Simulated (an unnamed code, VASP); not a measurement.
## Two plane-wave programs on TiC

INCAR

```
PREC = Accurate
ENCUT = 520
EDIFF = 1E-7
ISMEAR = 0
SIGMA = 0.15
LREAL = F
LASPH = T
NELM = 80
ALGO = Normal
ISIF = 2
LWAVE = F
LCHARG = T
GGA = PS
LELF = T
LVHAR = T
NBANDS = 15
```

The input KPOINTS:

```
regular mesh
0
Gamma
  18 18 18
```

POSCAR

```
TiC
1.0
    0.0000000000      2.1640000000      2.1640000000
    2.1640000000      0.0000000000      2.1640000000
    2.1640000000      2.1640000000      0.0000000000
Ti C
1 1
Direct
   -0.0346580407     -0.0346580407      0.0346580407
    0.5000000000      0.5000000000      0.5000000000
```

Input for the unnamed code:

```yaml
crystal:
  lattice:
    - [0.0, 2.164, 2.164]
    - [2.164, 0.0, 2.164]
    - [2.164, 2.164, 0.0]
  atoms:
    - { symbol: Ti, position: [-0.0346580407, -0.0346580407, 0.0346580407] }
    - { symbol: C, position: [0.5, 0.5, 0.5] }
basis:
  ecutwfc: 420
kpoints:
  mp_grid: { grid: [18, 18, 18] }
hamiltonian:
  xc: pbesol
scf:
  occupations: { method: gaussian, width: 0.15 }
output:
  forces: true
  stress: true
  eigenvalues: true
```

Change from the starting cell: all Ti atoms moved +0.150 Å, as atom 1 towards its neighbour atom 2 (C) at 2.164 Å.

Alike in both runs: task single point; functional PBEsol; k mesh 18 × 18 × 18; occupations gaussian, width 0.15 eV; no spin polarisation.

|  | VASP | unnamed code |
| --- | --- | --- |
| version | VASP 6.6.1 | unnamed code |
| potentials or method | VASP PAW PBE potentials, release 64 (Ti_sv, C) | scalar-relativistic, plane waves, PAW |
| plane-wave cutoff (eV) | 520 | 420 |
| valence electrons in the cell | 16 | 16 |

The unnamed code gave:

* gap on the k mesh at the Fermi level (eV): none
* pressure (GPa): -3.4
* traceless stress, the component that is largest in VASP (GPa): 4.40
* rms of the force components (eV/Å): 0.803

Q: Which values does VASP return?

A: gap on the k mesh at the Fermi level (eV): none; pressure (GPa): -3.2; traceless stress, the component that is largest in VASP (GPa): 4.43; rms of the force components (eV/Å): 0.806.

VASP's potentials were made for PBE, not for PBEsol. Atom by atom the forces differ by 0.003 eV/Å (rms over components). A gap of «none» marks a metal or a gap that the smearing closes. The functional is the same, so the differences come from potentials, cutoffs and numerics.

Time and hardware:

|  | unnamed code | VASP |
| --- | --- | --- |
| wall time | 23 s | not given |
| run on | 1 thread | 1 core |
| processor | Intel Xeon at 2.5 GHz (Skylake/Cascade Lake) | AMD EPYC 7R13 (Zen 3) |
| launch command | `dft run input.yaml --threads 1 --pin off --max-ram 2560MiB --backend cpu --events-out ev --progress --plain --runs-dir out` | `mpirun -np 1 vasp_std > vasp.out` |

Each run was timed once on a host shared with other jobs, which can slow it. A run may also have computed things that aren't shown. The unnamed code was a development build. These times show the scale of the cost.
